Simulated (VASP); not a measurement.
A run of VASP 6.6.1 is set up as follows.

File INCAR:

```
SYSTEM = Ga2SeS3
  ALGO = Normal
  EDIFF = 1E-6
  ENCUT = 500
  GGA = PE
  GGA_COMPAT = .FALSE.
  ISIF = 2
  ISMEAR = 0
  LASPH = .TRUE.
  LCHARG = .TRUE.
  LELF = .TRUE.
  LREAL = .FALSE.
  LVHAR = .TRUE.
  LWAVE = .FALSE.
  NBANDS = 34
  NELM = 120
  PREC = Accurate
  SIGMA = 0.15
```

The input KPOINTS:

```
k-points
0
G
  3 3 3
  0 0 0
```

POSCAR

```
Ga2SeS3
1.0
    3.5028385296      2.0223647680      3.8179747764
   -3.5028385296      2.0223647680      3.8179747764
    0.0000000000     -4.0447295360      3.8179747764
Ga Se S
2 1 3
Direct
    0.7346767323      0.7346767323      0.7346767323
    0.4218401469      0.4218401469      0.4218401469
    0.0010632014      0.0010632014      0.0010632014
    0.7430897057      0.7430897057      0.2412405080
    0.7430897057      0.2412405080      0.7430897057
    0.2412405080      0.7430897057      0.7430897057
```

Potentials or basis: VASP PAW PBE potentials, release 64 (Ga_d, Se, S).

Command:

```console
$ cat potpaw_PBE.64/Ga_d/POTCAR potpaw_PBE.64/Se/POTCAR potpaw_PBE.64/S/POTCAR > POTCAR
$ mpirun -np 1 vasp_std > vasp.out
```

Task: Predict the largest force.

Result: 0.067 eV/Å.

Task: Predict the pressure.

Result: 0.1 GPa.

Stress tensor (GPa, compression positive):
```
0.06 0.00 0.00
0.00 0.06 0.00
0.00 0.00 0.15
```

Caveat: the k points lie up to 0.39 Å⁻¹ apart, too coarse for converged energies and pressures of a metal.

The PBE single point behind this (6 atoms in its input) took 41 s of wall time on one MPI rank of Intel Xeon 8481C. The host was shared with other jobs, which can slow a run.
